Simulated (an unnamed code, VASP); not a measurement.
# One calculation of TiPt3, two programs

```
Pt Ti
1.0
     3.92281    0.00000    0.00000
     0.00000    3.92281    0.00000
     0.00000    0.00000    3.92281
Pt Ti
3 1
Cartesian
  1.9614 1.9614 0.0000
  1.9614 0.0000 1.9614
  0.0000 1.9614 1.9614
  0.0000 0.0000 0.0000
```

Alike in both runs: task single point; functional PBE; k mesh 7 × 7 × 7; occupations fermi-dirac, width 0.05 eV; no spin polarisation.

```csv
,VASP,unnamed code
version,VASP 6.6.1,unnamed code
potentials or method,"VASP PAW PBE potentials, release 64 (Pt, Ti_sv)",unnamed-code PAW
plane-wave cutoff (eV),520,420
valence electrons in the cell,42,66
```

```csv
,VASP,unnamed code,unnamed code less VASP
gap on the k mesh at the Fermi level (eV),none,none,-
pressure (GPa),4.4,4.7,+0.36
```

A gap of «none» marks a metal or a gap that the smearing closes. VASP's potentials hold 42 valence electrons a cell and the unnamed code's 66, so a difference there can come from the potentials and not from the codes.

Neither program's run includes spin-orbit coupling.

Run times:

- unnamed code: 0.92 s of wall time on 2 threads of an AMD EPYC 7B13 (Zen 3), started by `dft run input.yaml --threads 2 --pin off --max-ram 5120MiB --backend cpu --events-out ev --progress --plain --runs-dir out`.

Each time is that of a single run on a shared host, so it is rough. A time includes anything else that the run computed. The unnamed code was a development build.
